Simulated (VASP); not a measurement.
Wanted: the native input for a VASP 6.6.1 run.

```yaml
Task: single point
Functional: PBEsol
Dispersion: D3(BJ)
Potentials_or_basis: VASP PAW PBE potentials, release 64 (Sn_d, O)
Cutoff: 520 eV
k_mesh: 14 × 14 × 12
Occupations: gaussian, width 0.15 eV
Spin: no spin polarisation
Dipole_correction: no
Further_INCAR_settings: ALGO = Normal; EDIFF = 1e-06; NBANDS = 28
```

The structure of SnO lies in POSCAR:

```
SnO
1.0
    3.5778189818      0.0000000000      0.0000000000
    0.0000000000      3.5778189818      0.0000000000
    0.0000000000      0.0000000000      5.4610202828
Sn O
2 2
Direct
    0.0000000000      0.5000000000      0.2385000000
    0.5000000000      0.0000000000      0.7615000000
    0.0000000000      0.0000000000      0.0000000000
    0.5000000000      0.5000000000      0.0000000000
```

This cell differs from its parent crystal: ratio of the length along z to the lengths across it x 1.2, volume and fractional coordinates fixed.

One way to write it, as run:

INCAR

```
SYSTEM = SnO
PREC = Accurate
ENCUT = 520
EDIFF = 1E-6
ISMEAR = 0
SIGMA = 0.15
LREAL = .FALSE.
LASPH = .TRUE.
NELM = 100
ALGO = Normal
ISIF = 2
LWAVE = .FALSE.
LCHARG = .FALSE.
GGA = PS
IVDW = 12
NBANDS = 28
```

KPOINTS

```
regular mesh
0
G
  14 14 12
  0 0 0
```

Potentials or basis: VASP PAW PBE potentials, release 64 (Sn_d, O).

Launch:

```console
$ cat potpaw_PBE.64/Sn_d/POTCAR potpaw_PBE.64/O/POTCAR > POTCAR
$ mpirun -np 1 vasp_std > vasp.out
```

It gave:

```yaml
Pressure: 0.4 GPa
Largest_force: 1.320 eV/Å
Band_gap_on_the_k_mesh: zero (bands 20 and 21 overlap by 0.22 eV)
Dispersion_energy_per_atom: -0.216 eV
```

Caveat: the stress differs along the axes, from -11 to 6 GPa; semilocal functionals underestimate gaps, and a narrow one can read as zero; the PAW data sets were made with another functional, which shifts forces and pressure a little; spin-orbit coupling is left out, which moves the levels of the heavy elements.

Wall time 12 min on 1 thread of Intel Xeon 8259CL, with other jobs on the host, peak memory 0.49 GiB.
